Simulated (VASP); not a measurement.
Write the native input for VASP 6.6.1 that does the following.

- Task: single point
- Functional: PBEsol
- Potentials or basis: VASP PAW PBE potentials, release 64 (Al, Ni)
- Cutoff: 600 eV
- k mesh: 16 × 16 × 14
- Occupations: gaussian, width 0.1 eV
- Spin: no spin polarisation
- Dipole correction: no
- Further INCAR settings: ALGO = Normal; EDIFF = 1e-06; NBANDS = 14

The structure of AlNi lies in POSCAR:

```
AlNi
1.0
    2.0211996418     -2.0211459310      0.0000000000
    2.0211996418      2.0211459310      0.0000000000
    0.0000000000      0.0000000000      2.8688666946
Al Ni
1 1
Direct
    0.0000000000      0.0000000000      0.0000000000
    0.5000000000      0.5000000000      0.5000000000
```

One way to write it, as run:

INCAR

```
SYSTEM = AlNi
  PREC = Accurate
  ENCUT = 600
  EDIFF = 1E-6
  ISMEAR = 0
  SIGMA = 0.1
  LREAL = .False.
  LASPH = .True.
  NELM = 120
  ALGO = Normal
  ISIF = 2
  LWAVE = .False.
  LCHARG = .False.
  GGA = PS
  NBANDS = 14
  GGA_COMPAT = .False.
```

KPOINTS

```
regular mesh
0
Gamma
  16 16 14
  0 0 0
```

Potentials or basis: VASP PAW PBE potentials, release 64 (Al, Ni).

Launch:

```console
$ cat potpaw_PBE.64/Al/POTCAR potpaw_PBE.64/Ni/POTCAR > POTCAR
$ mpirun -np 1 vasp_std > vasp.out
```

Results of the run:

| Quantity | Value |
| --- | --- |
| Pressure | 0.1 GPa |
| Band gap on the k mesh | zero (an odd number of electrons rules out a gap without spin polarisation) |

Caveat: the PAW data sets were made with another functional, which shifts forces and pressure a little.

Run time: 74 s on 1 thread of Intel(R) Xeon(R) Processor (Emerald Rapids) (shared host), peak memory 0.34 GiB.
